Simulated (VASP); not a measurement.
## Ir: single point with PBE

Crystal: Ir.

```xyz
1
Lattice="0.0000 1.9379 1.9379 1.9379 0.0000 1.9379 1.9379 1.9379 0.0000" Properties=species:S:1:pos:R:3 pbc="T T T"
Ir    0.0000    0.0000    0.0000
```

```yaml
Program: VASP 6.6.1
Task: single point
Functional: PBE
Potentials_or_basis: VASP PAW PBE potentials, release 64 (Ir)
Cutoff: 500 eV
k_mesh: 8 × 8 × 8
Occupations: gaussian, width 0.1 eV
Spin: no spin polarisation
```

| Quantity | Value |
| --- | --- |
| Pressure | 0.4 GPa |
| Band gap on the k mesh | zero (an odd number of electrons rules out a gap without spin polarisation) |

Levels at points of the mesh, in eV from the Fermi level:
| k point | band 1 | band 2 | band 3 | band 4 | band 5 | band 6 | band 7 | band 8 |
| --- | --- | --- | --- | --- | --- | --- | --- | --- |
| (0.00, 0.00, 0.00) | -10.87 | -3.77 | -3.77 | -3.77 | -1.19 | -1.19 | 14.31 | 19.75 |
| (0.50, 0.00, 0.00) | -7.86 | -3.86 | -3.86 | -0.73 | 0.80 | 0.80 | 6.93 | 13.86 |
| (0.50, 0.50, 0.00) | -7.63 | -7.09 | 0.78 | 1.35 | 1.35 | 1.65 | 10.08 | 11.53 |

It took 4.6 s on 1 thread of Intel Xeon 8481C (shared host), peak memory 0.13 GiB.

Caveat: spin-orbit coupling is left out, which moves the levels of the heavy elements.
